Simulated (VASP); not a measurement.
# TaN (Pm-3m) in VASP: a series of runs

Runs on TaN. Level: r2SCAN+U. Tasks: single point.

Everything below comes from runs of VASP 6.6.1. Logs are shortened: lines on timing, memory, paths and dates and some standing lists are left out, and cuts for length are marked.

## 1. The cell of the first run

Symmetry: Pm-3m, No. 221, cubic system. The conventional cell has a = 2.732 Å, b = 2.732 Å, c = 2.732 Å, α = 90.00°, β = 90.00°, γ = 90.00°. Within 3.1 Å of Ta (site symmetry m-3m) lie 8 N at 2.37 Å and 6 Ta at 2.73 Å. Within 3.1 Å of N (site symmetry m-3m) lie 8 Ta at 2.37 Å and 6 N at 2.73 Å.

## 2. Single point, r2SCAN+U, collinear spin

POSCAR

```
TaN
1.0
    2.7323076900      0.0000000000      0.0000000000
    0.0000000000      2.7323076900      0.0000000000
    0.0000000000      0.0000000000      2.7323076900
Ta N
1 1
Direct
    0.0000000000      0.0000000000      0.0000000000
    0.5000000000      0.5000000000      0.5000000000
```

INCAR.step1

```
SYSTEM = TaN
PREC     = Accurate       ! precision mode
ENCUT    = 770            ! plane-wave cutoff, eV
ISMEAR   = 0              ! smearing method
SIGMA    = 0.05           ! smearing width, eV
LREAL    = .FALSE.        ! projectors in reciprocal space
LASPH    = .TRUE.         ! aspherical terms in the spheres
NELM     = 200            ! most SCF steps
ISPIN    = 2              ! spin polarisation
MAGMOM   = 2 0            ! initial moments
LMAXMIX  = 4              ! l up to which the mixer works
LDAU     = .TRUE.         ! DFT+U
LDAUTYPE = 2            
LDAUL    = 2 -1           ! shell
LDAUU    = 1 0            ! U, eV
LDAUJ    = 0 0          
NBANDS   = 20             ! bands
GGA      = PE             ! functional
ALGO     = Normal         ! electronic algorithm
EDIFF    = 1E-5           ! SCF threshold, eV
LWAVE    = .TRUE.         ! write WAVECAR
LCHARG   = .FALSE.        ! write CHGCAR
GGA_COMPAT= .FALSE.
```

INCAR.step2

```
SYSTEM = TaN
PREC     = Accurate       ! precision mode
ENCUT    = 770            ! plane-wave cutoff, eV
EDIFF    = 1E-6           ! SCF threshold, eV
ISMEAR   = 0              ! smearing method
SIGMA    = 0.05           ! smearing width, eV
LREAL    = .FALSE.        ! projectors in reciprocal space
LASPH    = .TRUE.         ! aspherical terms in the spheres
NELM     = 200            ! most SCF steps
ALGO     = Normal         ! electronic algorithm
ISIF     = 2              ! what is computed and relaxed
LWAVE    = .FALSE.        ! write WAVECAR
LCHARG   = .TRUE.         ! write CHGCAR
ISPIN    = 2              ! spin polarisation
MAGMOM   = 2 0            ! initial moments
LORBIT   = 11             ! projections on sites
LMAXMIX  = 4              ! l up to which the mixer works
LDAU     = .TRUE.         ! DFT+U
LDAUTYPE = 2            
LDAUL    = 2 -1           ! shell
LDAUU    = 1 0            ! U, eV
LDAUJ    = 0 0          
LDAUPRINT= 1            
METAGGA  = R2SCAN         ! meta-GGA
LMIXTAU  = .TRUE.       
LELF     = .TRUE.         ! ELF
LVHAR    = .TRUE.       
NBANDS   = 20             ! bands
ISTART   = 1            
GGA_COMPAT= .FALSE.
```

KPOINTS

```
regular mesh
0
G
  7 7 7
  0 0 0
```

Potentials or basis: VASP PAW PBE potentials, release 64 (Ta_sv_GW, N).

Run with:

```
cat potpaw_PBE.64/Ta_sv_GW/POTCAR potpaw_PBE.64/N/POTCAR > POTCAR
cp INCAR.step1 INCAR
mpirun -np 1 vasp_std > vasp.out
cp INCAR.step2 INCAR
mpirun -np 1 vasp_std > vasp.out
```

OUTCAR:

```text
SYSTEM = TaN
   PREC = Accurate
   ENCUT = 770
   EDIFF = 1E-6
   ISMEAR = 0
   LREAL = .FALSE.
   LASPH = .TRUE.
   NELM = 200
   ISIF = 2
   ISPIN = 2
   LORBIT = 11
   METAGGA = R2SCAN
   ISTART = 1

 ion  position               nearest neighbor table
   1  0.000  0.000  0.000-   2 2.37   2 2.37   2 2.37   2 2.37   2 2.37   2 2.37   2 2.37   2 2.37

   2  0.500  0.500  0.500-   1 2.37   1 2.37   1 2.37   1 2.37   1 2.37   1 2.37   1 2.37   1 2.37

  LATTYP: Found a simple cubic cell.
 ALAT       =     2.7323076900

  Lattice vectors:

 A1 = (   2.7323076900,   0.0000000000,   0.0000000000)
 A2 = (   0.0000000000,   2.7323076900,   0.0000000000)
 A3 = (   0.0000000000,   0.0000000000,   2.7323076900)

Analysis of symmetry for initial positions (statically):
=====================================================================
 Subroutine PRICEL returns:
 Original cell was already a primitive cell.

 Routine SETGRP: Setting up the symmetry group for a
 simple cubic supercell.

 Subroutine GETGRP returns: Found 48 space group operations
 (whereof 48 operations were pure point group operations)
 out of a pool of 48 trial point group operations.

The static configuration has the point symmetry O_h .

Analysis of symmetry for dynamics (positions and initial velocities):
=====================================================================
 Subroutine PRICEL returns:
 Original cell was already a primitive cell.

 Routine SETGRP: Setting up the symmetry group for a
 simple cubic supercell.

 Subroutine GETGRP returns: Found 48 space group operations
 (whereof 48 operations were pure point group operations)
 out of a pool of 48 trial point group operations.

The dynamic configuration has the point symmetry O_h .

Analysis of structural, dynamic, and magnetic symmetry:
=====================================================================
 Subroutine PRICEL returns:
 Original cell was already a primitive cell.

 Routine SETGRP: Setting up the symmetry group for a
 simple cubic supercell.

 Subroutine GETGRP returns: Found 48 space group operations
 (whereof 48 operations were pure point group operations)
 out of a pool of 48 trial point group operations.

The overall configuration has the point symmetry O_h .

 Subroutine INISYM returns: Found 48 space group operations
 (whereof 48 operations are pure point group operations),
 and found     1 'primitive' translations

----------------------------------------------------------------------------------------

                                     Primitive cell

  volume of cell :      20.3981

  direct lattice vectors                    reciprocal lattice vectors
     2.732307690  0.000000000  0.000000000     0.365990991  0.000000000  0.000000000
     0.000000000  2.732307690  0.000000000     0.000000000  0.365990991  0.000000000
     0.000000000  0.000000000  2.732307690     0.000000000  0.000000000  0.365990991

  length of vectors
     2.732307690  2.732307690  2.732307690     0.365990991  0.365990991  0.365990991

  position of ions in fractional coordinates (direct lattice)
     0.000000000  0.000000000  0.000000000
     0.500000000  0.500000000  0.500000000

  ion indices of the primitive-cell ions
   primitive index   ion index
                 1           1
                 2           2

----------------------------------------------------------------------------------------

 KPOINTS: regular mesh

Automatic generation of k-mesh.
 Grid dimensions read from file:
 generate k-points for:    7    7    7

 Generating k-lattice:

  Cartesian coordinates                     Fractional coordinates (reciprocal lattice)
     0.052284427  0.000000000  0.000000000     0.142857143  0.000000000  0.000000000
     0.000000000  0.052284427  0.000000000     0.000000000  0.142857143  0.000000000
[... 58 lines left out ...]
   NFREE  =      0    steps in history (QN), initial steepest desc. (CG)
   ISIF   =      2    stress and relaxation
   ISYM   =      2    0-nonsym 1-usesym 2-fastsym
   POTIM  = 0.5000    time-step for ionic-motion
   TEBEG  =    0.0;   TEEND  =   0.0 temperature during run
   PSTRESS=    0.0 pullay stress
   NELECT =      18.0000    total number of electrons
   NUPDOWN=      -1.0000    fix difference up-down
   EMIN   =  10.00;   EMAX   =-10.00  energy-range for DOS
   EFERMI =   0.00;   METHOD = LEGACY
   ISMEAR =     0;   SIGMA  =   0.05  broadening in eV -4-tet -1-fermi 0-gaus
   EFERMI_NEDOS =   21; number of points for ismear=-14 and -15
   IALGO  =     38    algorithm
   IMIX   =      4    mixing-type and parameters
     AMIX     =   0.40;   BMIX     =  1.00
     AMIX_MAG =   1.60;   BMIX_MAG =  1.00
  volume/ion in A,a.u.               =      10.20        68.83
  Fermi-wavevector in a.u.,A,eV,Ry     =   1.570252  2.967346 33.547774  2.465692
  Thomas-Fermi vector in A             =   2.672013
   LORBIT       =     11    0 simple, 1 ext, 2 COOP (PROOUT), +10 PAW based schemes
 LDA+U is selected, type is set to LDAUTYPE =  2
   angular momentum for each species LDAUL =     2   -1
   U (eV)           for each species LDAUU =   1.0  0.0
   J (eV)           for each species LDAUJ =   0.0  0.0
   METAGGA = R2SCAN    functional components
   LHFCALC =     F    Hartree Fock is set to
   AEXX    =    0.0000 exact exchange contribution
   IVDW    =     0    specifies the selected vdW correction
   LEPSILON=     F    determine dielectric tensor
   LRPA    =     F    only Hartree local field effects (RPA)
 spin polarized calculation
 Gauss-broadening in eV      SIGMA  =   0.05
  energy-cutoff  :      770.00
  volume of cell :       20.40
 maximum number of plane-waves:      1021
 NGX is ok and might be reduce to    28

atom =   1  type =  1  l = 2

 onsite density matrix

spin component  1

  0.1475  0.0000 -0.0000 -0.0000 -0.0000
  0.0000  0.1475  0.0000 -0.0000  0.0000
 -0.0000  0.0000  0.3651  0.0000 -0.0000
 -0.0000 -0.0000  0.0000  0.1475 -0.0000
 -0.0000  0.0000 -0.0000 -0.0000  0.3651

spin component  2

  0.1526  0.0000 -0.0000 -0.0000 -0.0000
  0.0000  0.1526  0.0000 -0.0000  0.0000
 -0.0000  0.0000  0.4299  0.0000 -0.0000
 -0.0000 -0.0000  0.0000  0.1526 -0.0000
 -0.0000  0.0000 -0.0000 -0.0000  0.4299

 occupancies and eigenvectors

  o =  0.1475  v =  1.0000  0.0000  0.0000  0.0000  0.0000  0.0000  0.0000  0.0000  0.0000  0.0000      0.0000  0.0000  0.0000  0.0000  0.0000  0.0000  0.0000  0.0000  0.0000  0.0000
  o =  0.1475  v =  0.0000  0.9900 -0.0000  0.1413 -0.0000  0.0000  0.0000  0.0000  0.0000  0.0000      0.0000  0.0000  0.0000  0.0000  0.0000  0.0000  0.0000  0.0000  0.0000  0.0000
  o =  0.1475  v =  0.0000  0.1413 -0.0000 -0.9900  0.0000  0.0000  0.0000  0.0000  0.0000  0.0000      0.0000  0.0000  0.0000  0.0000  0.0000  0.0000  0.0000  0.0000  0.0000  0.0000
  o =  0.1526  v =  0.0000  0.0000  0.0000  0.0000  0.0000  1.0000  0.0000  0.0000  0.0000  0.0000      0.0000  0.0000  0.0000  0.0000  0.0000  0.0000  0.0000  0.0000  0.0000  0.0000
  o =  0.1526  v =  0.0000  0.0000  0.0000  0.0000  0.0000  0.0000 -0.6052  0.0000 -0.7961 -0.0000      0.0000  0.0000  0.0000  0.0000  0.0000  0.0000  0.0000  0.0000  0.0000  0.0000
  o =  0.1526  v =  0.0000  0.0000  0.0000  0.0000  0.0000  0.0000  0.7961 -0.0000 -0.6052 -0.0000      0.0000  0.0000  0.0000  0.0000  0.0000  0.0000  0.0000  0.0000  0.0000  0.0000
  o =  0.3651  v =  0.0000  0.0000  0.0355  0.0000  0.9994  0.0000  0.0000  0.0000  0.0000  0.0000      0.0000  0.0000  0.0000  0.0000  0.0000  0.0000  0.0000  0.0000  0.0000  0.0000
  o =  0.3651  v =  0.0000 -0.0000 -0.9994  0.0000  0.0355  0.0000  0.0000  0.0000  0.0000  0.0000      0.0000  0.0000  0.0000  0.0000  0.0000  0.0000  0.0000  0.0000  0.0000  0.0000
  o =  0.4299  v =  0.0000  0.0000  0.0000  0.0000  0.0000  0.0000  0.0000  0.3152  0.0000 -0.9490      0.0000  0.0000  0.0000  0.0000  0.0000  0.0000  0.0000  0.0000  0.0000  0.0000
  o =  0.4299  v =  0.0000  0.0000  0.0000  0.0000  0.0000  0.0000 -0.0000 -0.9490  0.0000 -0.3152      0.0000  0.0000  0.0000  0.0000  0.0000  0.0000  0.0000  0.0000  0.0000  0.0000

 number of electron      17.9999999 magnetization      -0.1929853

 Free energy of the ion-electron system (eV)
  ---------------------------------------------------
  ext. energy  EPLUGINS =         0.00000000
  ---------------------------------------------------
  free energy    TOTEN  =       -60.34070492 eV

  energy without entropy =      -60.34040482  energy(sigma->0) =      -60.34055487

 E-fermi :  14.3365     XC(G=0): -15.0931

 val. band max:       14.3247340346   @ k =   0.2857   0.0000   0.0000
 cond. band min:      14.4279740156   @ k =   0.2857   0.1429   0.1429
 fundamental gap:      0.1032399810
 Fermi energy:        14.3365191691

 spin component 1

 k-point     1 :       0.0000    0.0000    0.0000
  band No.  band energies     occupation
      1     -57.3786      1.00000
      2     -22.5854      1.00000
      3     -22.5854      1.00000
      4     -22.5854      1.00000
      5      -5.4658      1.00000
      6       8.9719      1.00000
[... 436 lines left out ...]
      6       4.8979      1.00000
[... 12 lines left out ...]
     19      39.7037      0.00000
     20      41.2844      0.00000
 Fermi energy:        14.3365191691

 spin component 2

 k-point     1 :       0.0000    0.0000    0.0000
  band No.  band energies     occupation
      1     -57.4528      1.00000
      2     -22.6902      1.00000
      3     -22.6902      1.00000
      4     -22.6902      1.00000
      5      -5.4896      1.00000
      6       8.6060      1.00000
[... 449 lines left out ...]
     19      39.6925      0.00000
     20      41.2635      0.00000

------------------------ aborting loop because EDIFF is reached ----------------------------------------

  FORCE on cell =-STRESS in cart. coord.  units (eV):
  Direction    XX          YY          ZZ          XY          YZ          ZX
  --------------------------------------------------------------------------------------
  -------------------------------------------------------------------------------------
  Total        0.5639306      0.5639306      0.5639306      0.0000000     -0.0000000      0.0000000
  in kB       44.2942580     44.2942580     44.2942580      0.0000000     -0.0000000      0.0000000
  external PRESSURE =      44.2942580 kB  Pullay stress =       0.0000000 kB

 VOLUME and BASIS-vectors are now :
 -----------------------------------------------------------------------------
  energy-cutoff  :      770.00
  volume of cell :       20.40
      direct lattice vectors                 reciprocal lattice vectors
     2.732307690  0.000000000  0.000000000     0.365990991  0.000000000  0.000000000
     0.000000000  2.732307690  0.000000000     0.000000000  0.365990991  0.000000000
     0.000000000  0.000000000  2.732307690     0.000000000  0.000000000  0.365990991

 POSITION                                       TOTAL-FORCE (eV/Angst)
 -----------------------------------------------------------------------------------
      0.00000      0.00000      0.00000         0.000000      0.000000      0.000000
      1.36615      1.36615      1.36615         0.000000      0.000000      0.000000
 -----------------------------------------------------------------------------------
    total drift:                               -0.000000      0.000000      0.000000

  FREE ENERGIE OF THE ION-ELECTRON SYSTEM (eV)
  ---------------------------------------------------
  free  energy   TOTEN  =       -60.3407049179 eV

  energy  without entropy=      -60.3404048231  energy(sigma->0) =      -60.34055487

 total charge

# of ion       s       p       d       f       tot
--------------------------------------------------
    1        2.704   6.036   2.444   0.105  11.289
    2        1.236   2.484   0.000   0.000   3.720
--------------------------------------------------
tot          3.939   8.520   2.444   0.105  15.009

 magnetization (x)

# of ion       s       p       d       f       tot
--------------------------------------------------
    1       -0.008  -0.004  -0.143  -0.005  -0.160
    2       -0.000  -0.004   0.000   0.000  -0.004
--------------------------------------------------
tot         -0.008  -0.007  -0.143  -0.005  -0.164
```

Run time: 2.8 min. Hardware: 1 thread of Intel Xeon Platinum 8259CL at 2.50GHz (Skylake/Cascade Lake), shared host; peak memory 0.21 GiB.

Results:

- Free energy: -60.3407 eV
- Pressure: 4.4 GPa
- Net moment: -0.19 μB per cell
- Site moments: Ta -0.16; N -0.00 μB
- Valence electrons inside the program's atomic spheres: Ta 11.29; N 3.72

Eigenvalues of the final occupation matrices:
| site | spin | trace | eigenvalues |
| --- | --- | --- | --- |
| site 1 d | 1 | 1.17 | 0.15 0.15 0.15 0.37 0.37 |
| site 1 d | 2 | 1.32 | 0.15 0.15 0.15 0.43 0.43 |

Caveat: the cell stands under pressure; a moment this small can come from the mesh or the smearing; the PAW data sets were made with another functional, which shifts forces and pressure a little; spin-orbit coupling is left out, which moves the levels of the heavy elements.

## 3. Single point, r2SCAN+U, collinear spin

POSCAR is that of step 2.

INCAR.step1

```
SYSTEM = TaN
PREC     = Accurate       ! precision mode
ENCUT    = 770            ! plane-wave cutoff, eV
ISMEAR   = 0              ! smearing method
SIGMA    = 0.05           ! smearing width, eV
LREAL    = .False.        ! projectors in reciprocal space
LASPH    = .True.         ! aspherical terms in the spheres
NELM     = 200            ! most SCF steps
ISPIN    = 2              ! spin polarisation
MAGMOM   = -0.12 -0.01    ! initial moments
LMAXMIX  = 4              ! l up to which the mixer works
LDAU     = .True.         ! DFT+U
LDAUTYPE = 2            
LDAUL    = 2 -1           ! shell
LDAUU    = 1 0            ! U, eV
LDAUJ    = 0 0          
NBANDS   = 20             ! bands
GGA      = PE             ! functional
ALGO     = Normal         ! electronic algorithm
EDIFF    = 1E-5           ! SCF threshold, eV
LWAVE    = .True.         ! write WAVECAR
LCHARG   = .False.        ! write CHGCAR
GGA_COMPAT= .False.
```

INCAR.step2

```
SYSTEM = TaN
PREC     = Accurate       ! precision mode
ENCUT    = 770            ! plane-wave cutoff, eV
EDIFF    = 1E-6           ! SCF threshold, eV
ISMEAR   = 0              ! smearing method
SIGMA    = 0.05           ! smearing width, eV
LREAL    = .False.        ! projectors in reciprocal space
LASPH    = .True.         ! aspherical terms in the spheres
NELM     = 200            ! most SCF steps
ALGO     = Normal         ! electronic algorithm
ISIF     = 2              ! what is computed and relaxed
LWAVE    = .False.        ! write WAVECAR
LCHARG   = .False.        ! write CHGCAR
ISPIN    = 2              ! spin polarisation
MAGMOM   = -0.12 -0.01    ! initial moments
LORBIT   = 11             ! projections on sites
LMAXMIX  = 4              ! l up to which the mixer works
LDAU     = .True.         ! DFT+U
LDAUTYPE = 2            
LDAUL    = 2 -1           ! shell
LDAUU    = 1 0            ! U, eV
LDAUJ    = 0 0          
LDAUPRINT= 1            
METAGGA  = R2SCAN         ! meta-GGA
LMIXTAU  = .True.       
NBANDS   = 20             ! bands
ISTART   = 1            
GGA_COMPAT= .False.
```

KPOINTS

```
Automatic mesh
0
Gamma
  7 7 7
  0 0 0
```

Potentials or basis: VASP PAW PBE potentials, release 64 (Ta_sv_GW, N).

Run with:

```
cat potpaw_PBE.64/Ta_sv_GW/POTCAR potpaw_PBE.64/N/POTCAR > POTCAR
cp INCAR.step1 INCAR
mpirun -np 1 vasp_std > vasp.out
cp INCAR.step2 INCAR
mpirun -np 1 vasp_std > vasp.out
```

Wall time 93 s (1 thread of AMD EPYC 7R13 (Zen 3), shared host); peak memory 0.18 GiB.

The run converged. Its results:

| Item | Value |
| --- | --- |
| Free energy | -60.3407 eV |
| Pressure | 4.4 GPa |
| Net moment | -0.19 μB per cell |
| Site moments | Ta -0.16; N -0.00 μB |
| Valence electrons inside the program's atomic spheres | Ta 11.29; N 3.72 |

Levels at points of the mesh, in eV from the Fermi level:
Spin up:
```tsv
k point	band 5	band 6	band 7	band 8	band 9	band 10	band 11	band 12	band 13	band 14
(0.00, 0.00, 0.00)	-19.80	-5.36	-5.36	-3.25	-3.25	-3.25	2.51	4.12	4.12	4.12
```
Spin down:
```csv
k point,band 6,band 7,band 8,band 9,band 10,band 11,band 12,band 13
"(0.00, 0.00, 0.00)",-5.73,-5.73,-3.27,-3.27,-3.27,2.32,4.05,4.05
```

Eigenvalues of the final occupation matrices:
| site | spin | trace | eigenvalues |
| --- | --- | --- | --- |
| site 1 d | 1 | 1.17 | 0.15 0.15 0.15 0.36 0.36 |
| site 1 d | 2 | 1.32 | 0.15 0.15 0.15 0.43 0.43 |

Caveat: the cell stands under pressure; a moment this small can come from the mesh or the smearing; the PAW data sets were made with another functional, which shifts forces and pressure a little; spin-orbit coupling is left out, which moves the levels of the heavy elements.
